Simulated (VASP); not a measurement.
# Se (P3_121) in VASP: a series of runs

Runs on Se. Level: PBE+D3(BJ). Tasks: single point.

Program: VASP 6.6.1. These are calculated values, not measurements. Logs are shortened: lines on timing, memory, paths and dates and some standing lists are left out, and cuts for length are marked.

### Step 1. The cell of the first run

It takes space group P3_121 (No. 152, trigonal). The conventional cell has a = 4.030 Å, b = 4.030 Å, c = 5.505 Å, α = 90.00°, β = 90.00°, γ = 120.00°. Within 3.3 Å of Se (site symmetry 2) lie 6 Se at 2.52 to 3.25 Å.

### Step 2. Single point, PBE+D3(BJ) (volume 25.804 Å^3 an atom, c/a of the conventional cell 1.3660)

INCAR

```
SYSTEM = Se
ALGO     = Normal         ! electronic algorithm
EDIFF    = 1E-6           ! SCF threshold, eV
ENCUT    = 520            ! plane-wave cutoff, eV
GGA      = PE             ! functional
ISIF     = 2              ! what is computed and relaxed
ISMEAR   = 0              ! smearing method
IVDW     = 12             ! dispersion correction
LASPH    = .True.         ! aspherical terms in the spheres
LCHARG   = .True.         ! write CHGCAR
LELF     = .True.         ! ELF
LREAL    = .False.        ! projectors in reciprocal space
LVHAR    = .True.       
LWAVE    = .False.        ! write WAVECAR
NBANDS   = 16             ! bands
NELM     = 100            ! most SCF steps
PREC     = Accurate       ! precision mode
SIGMA    = 0.05           ! smearing width, eV
```

KPOINTS

```
k-points
0
Gamma
  12 12 8
  0 0 0
```

POSCAR

```
Se
1.0
    4.0297272515      0.0000000000      0.0000000000
   -2.0148636257      3.4898461701      0.0000000000
    0.0000000000      0.0000000000      5.5046074255
Se
3
Direct
    0.2473450684      0.0000000000      0.3333333333
    0.0000000000      0.2473450684      0.6666666667
    0.7526549316      0.7526549316      0.0000000000
```

Potentials or basis: VASP PAW PBE potentials, release 64 (Se).

Run with:

```sh
$ cat potpaw_PBE.64/Se/POTCAR > POTCAR
$ mpirun -np 1 vasp_std > vasp.out
```

OUTCAR:

```text
SYSTEM = Se
   EDIFF = 1E-6
   ENCUT = 520
   GGA = PE
   ISIF = 2
   ISMEAR = 0
   IVDW = 12
   LASPH = .True.
   LREAL = .False.
   NELM = 100
   PREC = Accurate
 IVDW          = 12

 ion  position               nearest neighbor table
   1  0.247  0.000  0.333-   3 2.52   2 2.52
   2  0.000  0.247  0.667-   3 2.52   1 2.52
   3  0.753  0.753  0.000-   2 2.52   1 2.52

  LATTYP: Found a hexagonal cell.
 ALAT       =     4.0297272515
 C/A-ratio  =     1.3660000000

  Lattice vectors:

 A1 = (   4.0297272515,   0.0000000000,   0.0000000000)
 A2 = (  -2.0148636257,   3.4898461701,   0.0000000000)
 A3 = (   0.0000000000,   0.0000000000,   5.5046074255)

Analysis of symmetry for initial positions (statically):
=====================================================================
 Subroutine PRICEL returns:
 Original cell was already a primitive cell.

 Routine SETGRP: Setting up the symmetry group for a
 hexagonal supercell.

 Subroutine GETGRP returns: Found  6 space group operations
 (whereof  2 operations were pure point group operations)
 out of a pool of 24 trial point group operations.

The static configuration has the point symmetry C_2 .
 The point group associated with its full space group is D_3 .

Analysis of symmetry for dynamics (positions and initial velocities):
=====================================================================
 Subroutine PRICEL returns:
 Original cell was already a primitive cell.

 Routine SETGRP: Setting up the symmetry group for a
 hexagonal supercell.

 Subroutine GETGRP returns: Found  6 space group operations
 (whereof  2 operations were pure point group operations)
 out of a pool of 24 trial point group operations.

The dynamic configuration has the point symmetry C_2 .
 The point group associated with its full space group is D_3 .

 Subroutine INISYM returns: Found  6 space group operations
 (whereof  2 operations are pure point group operations),
 and found     1 'primitive' translations

----------------------------------------------------------------------------------------

                                     Primitive cell

  volume of cell :      77.4120

  direct lattice vectors                    reciprocal lattice vectors
     4.029727251  0.000000000  0.000000000     0.248155753  0.143272791  0.000000000
    -2.014863626  3.489846170  0.000000000     0.000000000  0.286545581  0.000000000
     0.000000000  0.000000000  5.504607425     0.000000000  0.000000000  0.181665998

  length of vectors
     4.029727251  4.029727251  5.504607425     0.286545581  0.286545581  0.181665998

  position of ions in fractional coordinates (direct lattice)
     0.247345068  0.000000000  0.333333333
     1.000000000  0.247345068  0.666666667
     0.752654932  0.752654932  0.000000000

  ion indices of the primitive-cell ions
   primitive index   ion index
                 1           1
                 2           2
                 3           3

----------------------------------------------------------------------------------------

 KPOINTS: k-points

Automatic generation of k-mesh.
 Grid dimensions read from file:
 generate k-points for:   12   12    8

 Generating k-lattice:

  Cartesian coordinates                     Fractional coordinates (reciprocal lattice)
     0.020679646  0.011939399  0.000000000     0.083333333 -0.000000000  0.000000000
     0.000000000  0.023878798  0.000000000     0.000000000  0.083333333  0.000000000
     0.000000000  0.000000000  0.022708250     0.000000000  0.000000000  0.125000000

  Length of vectors
     0.023878798  0.023878798  0.022708250

  Shift w.r.t. Gamma in fractional coordinates (k-lattice)
     0.000000000  0.000000000  0.000000000

 Subroutine IBZKPT returns following result:
 ===========================================

 Found    131 irreducible k-points:

 Following reciprocal coordinates:
            Coordinates               Weight
  0.000000  0.000000  0.000000      1.000000
  0.083333 -0.000000  0.000000      6.000000
  0.166667  0.000000  0.000000      6.000000
  0.250000  0.000000  0.000000      6.000000
  0.333333  0.000000  0.000000      6.000000
  0.416667  0.000000  0.000000      6.000000
[... 16 lines left out ...]
  0.166667  0.000000  0.125000      6.000000
  0.000000  0.166667  0.125000      6.000000
 [... further k-points ...]
   k-points           NKPTS =    131   k-points in BZ     NKDIM =    131   number of bands    NBANDS=     16
   number of dos      NEDOS =    301   number of ions     NIONS =      3
   total plane-waves  NPLWV =  37800
   dimension x,y,z NGX =    30 NGY =   30 NGZ =   42
   dimension x,y,z NGXF=    60 NGYF=   60 NGZF=   84
   ions per type =               3
   NGX,Y,Z   is equivalent  to a cutoff of  12.38, 12.38, 12.68 a.u.
   NGXF,Y,Z  is equivalent  to a cutoff of  24.75, 24.75, 25.37 a.u.
 SYSTEM =  Se
   PREC   = accura    normal or accurate (medium, high low for compatibility)
   ISTART =      0    job   : 0-new  1-cont  2-samecut
   ICHARG =      2    charge: 1-file 2-atom 10-const
   ISPIN  =      1    spin polarized calculation?
   LNONCOLLINEAR =      F non collinear calculations
   LSORBIT =      F    spin-orbit coupling
   LASPH  =      T    aspherical Exc in radial PAW
   ENCUT  =  520.0 eV  38.22 Ry    6.18 a.u.   7.49  7.49 10.23*2*pi/ulx,y,z
   NELM   =    100;   NELMIN=  2; NELMDL= -5     # of ELM steps
   EDIFF  = 0.1E-05   stopping-criterion for ELM
   LREAL  =      F    real-space projection
   EDIFFG = 0.1E-04   stopping-criterion for IOM
   NSW    =      0    number of steps for IOM
   IBRION =     -1    ionic relax: 0-MD 1-quasi-New 2-CG
   NFREE  =      0    steps in history (QN), initial steepest desc. (CG)
   ISIF   =      2    stress and relaxation
   ISYM   =      2    0-nonsym 1-usesym 2-fastsym
   POTIM  = 0.5000    time-step for ionic-motion
   TEBEG  =    0.0;   TEEND  =   0.0 temperature during run
   PSTRESS=    0.0 pullay stress
   NELECT =      18.0000    total number of electrons
   NUPDOWN=      -1.0000    fix difference up-down
   EMIN   =  10.00;   EMAX   =-10.00  energy-range for DOS
   EFERMI =   0.00;   METHOD = LEGACY
   ISMEAR =     0;   SIGMA  =   0.05  broadening in eV -4-tet -1-fermi 0-gaus
   EFERMI_NEDOS =   21; number of points for ismear=-14 and -15
   IALGO  =     38    algorithm
   IMIX   =      4    mixing-type and parameters
     AMIX     =   0.40;   BMIX     =  1.00
     AMIX_MAG =   1.60;   BMIX_MAG =  1.00
  volume/ion in A,a.u.               =      25.80       174.13
  Fermi-wavevector in a.u.,A,eV,Ry     =   1.006691  1.902370 13.788512  1.013427
  Thomas-Fermi vector in A             =   2.139449
   LORBIT       =      0    0 simple, 1 ext, 2 COOP (PROOUT), +10 PAW based schemes
   GGA     = PE    functional components
   LHFCALC =     F    Hartree Fock is set to
   AEXX    =    0.0000 exact exchange contribution
   IVDW    =    12    specifies the selected vdW correction
   LEPSILON=     F    determine dielectric tensor
   LRPA    =     F    only Hartree local field effects (RPA)
 non-spin polarized calculation
 Gauss-broadening in eV      SIGMA  =   0.05
  energy-cutoff  :      520.00
  volume of cell :       77.41
 maximum number of plane-waves:      2120
 NGX is ok and might be reduce to    30
   NGX = 15   NGY = 15   NGZ = 21

 number of electron      18.0000002 magnetization

 Free energy of the ion-electron system (eV)
  ---------------------------------------------------
  ext. energy  EPLUGINS =         0.00000000
  ---------------------------------------------------
  free energy    TOTEN  =       -10.35789951 eV

  energy without entropy =      -10.35776307  energy(sigma->0) =      -10.35783129

 E-fermi :   3.0330     XC(G=0):  -9.2368

 val. band max:        3.0214693192   @ k =   0.3333   0.3333   0.5000
 cond. band min:       3.5489490170   @ k =   0.3333   0.2500   0.5000
 fundamental gap:      0.5274796977
 Fermi energy:         3.0330292401

 k-point     1 :       0.0000    0.0000    0.0000
  band No.  band energies     occupation
      1     -12.2878      2.00000
      2      -8.7933      2.00000
      3      -8.7933      2.00000
      4      -0.0299      2.00000
      5      -0.0299      2.00000
      6       0.1042      2.00000
[... 8 lines left out ...]
     15       9.8820      0.00000
     16      11.6075      0.00000

 k-point     2 :       0.0833   -0.0000    0.0000
  band No.  band energies     occupation
      1     -12.2417      2.00000
      2      -8.8041      2.00000
      3      -8.7792      2.00000
      4      -0.4739      2.00000
      5      -0.2286      2.00000
      6       0.1773      2.00000
[... 8 lines left out ...]
     15      10.2632      0.00000
     16      11.4803      0.00000

 k-point     3 :       0.1667    0.0000    0.0000
  band No.  band energies     occupation
      1     -12.1083      2.00000
      2      -8.8455      2.00000
      3      -8.7397      2.00000
      4      -1.1146      2.00000
      5      -0.6051      2.00000
      6       0.0604      2.00000
[... 8 lines left out ...]
     15      10.9721      0.00000
     16      11.4996      0.00000

 k-point     4 :       0.2500    0.0000    0.0000
  band No.  band energies     occupation
      1     -11.9040      2.00000
      2      -8.9365      2.00000
      3      -8.6831      2.00000
      4      -1.6362      2.00000
      5      -0.9835      2.00000
      6      -0.1438      2.00000
[... 8 lines left out ...]
     15      11.6769      0.00000
     16      11.9404      0.00000
[... 324 lines left out ...]
 k-point    22 :       0.0000    0.0833    0.1250
  band No.  band energies     occupation
      1     -12.1815      2.00000
      2      -9.5135      2.00000
      3      -8.0662      2.00000
      4      -0.6264      2.00000
      5      -0.2777      2.00000
      6       0.3267      2.00000
[... 8 lines left out ...]
     15      10.4063      0.00000
     16      11.1851      0.00000

 k-point    23 :       0.1667    0.0000    0.1250
  band No.  band energies     occupation
      1     -12.0503      2.00000
      2      -9.4602      2.00000
      3      -8.1422      2.00000
      4      -1.1510      2.00000
      5      -0.3915      2.00000
      6       0.0652      2.00000
[... 8 lines left out ...]
     15      10.8585      0.00000
     16      11.1508      0.00000

 k-point    24 :       0.0000    0.1667    0.1250
  band No.  band energies     occupation
      1     -12.0485      2.00000
      2      -9.4833      2.00000
      3      -8.1062      2.00000
      4      -1.0139      2.00000
      5      -0.9378      2.00000
      6       0.1796      2.00000
[... 8 lines left out ...]
     15      10.8946      0.00000
     16      11.7462      0.00000

 [... further k-points ...]

------------------------ aborting loop because EDIFF is reached ----------------------------------------

 Edisp (eV)   -1.01219

 E8    (eV) :    -0.4182

  FORCE on cell =-STRESS in cart. coord.  units (eV):
  Direction    XX          YY          ZZ          XY          YZ          ZX
  --------------------------------------------------------------------------------------
  -------------------------------------------------------------------------------------
  Total      -1.28646    -1.28646    -3.83393    -0.00000     0.00000     0.00000
  in kB     -26.62555   -26.62555   -79.34999    -0.00000     0.00000     0.00000
  external pressure =      -44.20 kB  Pullay stress =        0.00 kB

 VOLUME and BASIS-vectors are now :
 -----------------------------------------------------------------------------
  energy-cutoff  :      520.00
  volume of cell :       77.41
      direct lattice vectors                 reciprocal lattice vectors
     4.029727251  0.000000000  0.000000000     0.248155753  0.143272791  0.000000000
    -2.014863626  3.489846170  0.000000000     0.000000000  0.286545581  0.000000000
     0.000000000  0.000000000  5.504607425     0.000000000  0.000000000  0.181665998

 POSITION                                       TOTAL-FORCE (eV/Angst)
 -----------------------------------------------------------------------------------
      0.99673      0.00000      1.83487        -0.344875      0.000000      0.000000
     -0.49837      0.86320      3.66974         0.172437     -0.298670      0.000000
      1.51650      2.62665      0.00000         0.172437      0.298670      0.000000
 -----------------------------------------------------------------------------------
    total drift:                                0.000000     -0.000000      0.000000

  FREE ENERGIE OF THE ION-ELECTRON SYSTEM (eV)
  ---------------------------------------------------
  free  energy   TOTEN  =       -11.3700858541 eV

  energy  without entropy=      -11.3699494137  energy(sigma->0) =      -11.37001763
```

It took 54 s on 1 thread of Intel Xeon 6975P-C (Granite Rapids), shared host; peak memory 0.28 GiB.

Results:

| Item | Value |
| --- | --- |
| Free energy | -11.3701 eV |
| Pressure | -4.4 GPa |
| Largest force | 0.345 eV/Å |
| Dispersion energy per atom | -0.337 eV |

Forces on the atoms (eV/Å):
```
Se  -0.345  0.000  0.000
Se   0.172 -0.299  0.000
Se   0.172  0.299  0.000
```

Stress tensor (GPa, compression positive):
```
-2.66  0.00  0.00
 0.00 -2.66  0.00
 0.00  0.00 -7.93
```

Caveat: pairwise dispersion overbinds metals, which lowers pressure and volume.

### Step 3. Single point, PBE+D3(BJ) (volume 26.458 Å^3 an atom, c/a of the conventional cell 1.4220)

INCAR

```
  PREC = Accurate
  ENCUT = 520
  EDIFF = 1E-6
  ISMEAR = 0
  SIGMA = 0.05
  LREAL = False
  LASPH = True
  NELM = 100
  ALGO = Normal
  ISIF = 2
  LWAVE = False
  LCHARG = False
  GGA = PE
  IVDW = 12
  NBANDS = 16
```

KPOINTS

```
Automatic mesh
0
Gamma
  12 12 8
```

POSCAR

```
Se
1.0
    4.0094304061      0.0000000000      0.0000000000
   -2.0047152030      3.4722685863      0.0000000000
    0.0000000000      0.0000000000      5.7014100374
Se
3
Direct
    0.2473450684      0.0000000000      0.3333333333
    0.0000000000      0.2473450684      0.6666666667
    0.7526549316      0.7526549316      0.0000000000
```

Potentials or basis: VASP PAW PBE potentials, release 64 (Se).

Run with:

```sh
$ cat potpaw_PBE.64/Se/POTCAR > POTCAR
$ mpirun -np 1 vasp_std > vasp.out
```

OUTCAR:

```text
PREC = Accurate
   ENCUT = 520
   EDIFF = 1E-6
   ISMEAR = 0
   LREAL = False
   LASPH = True
   NELM = 100
   ISIF = 2
   GGA = PE
   IVDW = 12
 IVDW          = 12

 ion  position               nearest neighbor table
   1  0.247  0.000  0.333-   3 2.56   2 2.56
   2  0.000  0.247  0.667-   3 2.56   1 2.56
   3  0.753  0.753  0.000-   2 2.56   1 2.56

  LATTYP: Found a hexagonal cell.
 ALAT       =     4.0094304061
 C/A-ratio  =     1.4220000000

  Lattice vectors:

 A1 = (   4.0094304061,   0.0000000000,   0.0000000000)
[... 649 lines left out ...]
 Edisp (eV)   -0.98607

 E8    (eV) :    -0.4073

  FORCE on cell =-STRESS in cart. coord.  units (eV):
  Direction    XX          YY          ZZ          XY          YZ          ZX
  --------------------------------------------------------------------------------------
  -------------------------------------------------------------------------------------
  Total      -1.75507    -1.75507    -5.66292    -0.00000     0.00000    -0.00000
  in kB     -35.42643   -35.42643  -114.30701    -0.00000     0.00000    -0.00000
  external pressure =      -61.72 kB  Pullay stress =        0.00 kB

 VOLUME and BASIS-vectors are now :
 -----------------------------------------------------------------------------
  energy-cutoff  :      520.00
  volume of cell :       79.37
      direct lattice vectors                 reciprocal lattice vectors
     4.009430406  0.000000000  0.000000000     0.249411986  0.143998077  0.000000000
    -2.004715203  3.472268586  0.000000000     0.000000000  0.287996154  0.000000000
     0.000000000  0.000000000  5.701410037     0.000000000  0.000000000  0.175395208

 POSITION                                       TOTAL-FORCE (eV/Angst)
 -----------------------------------------------------------------------------------
      0.99171      0.00000      1.90047        -0.468646      0.000000     -0.000000
     -0.49586      0.85885      3.80094         0.234323     -0.405859      0.000000
      1.50886      2.61342      0.00000         0.234323      0.405859     -0.000000
 -----------------------------------------------------------------------------------
    total drift:                                0.000000     -0.000000      0.000000

  FREE ENERGIE OF THE ION-ELECTRON SYSTEM (eV)
  ---------------------------------------------------
  free  energy   TOTEN  =       -11.2185440239 eV

  energy  without entropy=      -11.2184263168  energy(sigma->0) =      -11.21848517
```

It took 49 s on 1 thread of Intel Xeon 6975P-C (Granite Rapids), shared host; peak memory 0.27 GiB.

Results:

| Item | Value |
| --- | --- |
| Free energy | -11.2185 eV |
| Pressure | -6.2 GPa |
| Largest force | 0.469 eV/Å |
| Band gap on the k mesh | zero (filled and empty bands touch) |
| Dispersion energy per atom | -0.329 eV |

Forces on the atoms (eV/Å):
```
Se  -0.469  0.000  0.000
Se   0.234 -0.406  0.000
Se   0.234  0.406  0.000
```

Stress tensor (GPa, compression positive):
```
 -3.54   0.00   0.00
  0.00  -3.54   0.00
  0.00   0.00 -11.43
```

Caveat: pairwise dispersion overbinds metals, which lowers pressure and volume.
